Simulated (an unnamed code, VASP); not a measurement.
# LuSc2N3: VASP beside the unnamed code

```
Lu Sc N
1.0
     4.14170    0.00000    0.00000
    -2.07085    3.58681    0.00000
     0.00000    0.00000    6.88245
Lu Sc N
1 2 3
Direct
  0.00000 0.00000 0.38593
  0.33333 0.66667 0.27952
  0.66667 0.33333 0.27952
  0.33333 0.66667 0.55638
  0.66667 0.33333 0.55638
  0.00000 0.00000 0.98555
```

Alike in both runs: task relaxation of cell and atoms; functional PBE; k mesh 6 × 6 × 4; occupations gaussian, width 0.1 eV; no spin polarisation.

|  | VASP | unnamed code |
| --- | --- | --- |
| version | VASP 6.6.1 | unnamed code |
| potentials or method | VASP PAW PBE potentials, release 64 (Lu, Sc_sv, N), cutoff 600 eV | scalar-relativistic, plane waves, PAW |
| valence electrons in the cell | 62 | 62 |

```csv
,VASP,unnamed code,unnamed code less VASP
"gap on the k mesh at the Fermi level, each at its own relaxed structure (eV)",none,none,-
relaxed volume (Å³/atom),13.03,12.97,-0.058
relaxed length of the cell vector where the two differ most in proportion (Å),4.312,4.301,-0.0117
```

A gap of «none» marks a metal or a gap that the smearing closes.

Neither program's run includes spin-orbit coupling. Noted on VASP's run: the volume moved by over 15 %.

Time and hardware:

- unnamed code: 280 s of wall time on 1 thread of an Arm Neoverse V1, started by `dft run input.yaml --threads 1 --pin off --max-ram 2560MiB --backend cpu --events-out ev --progress --plain --runs-dir out`.

Each run was timed once on a shared host, so it is rough. The unnamed code's time covers its whole relaxation, of 20 steps. The unnamed code was a development build.
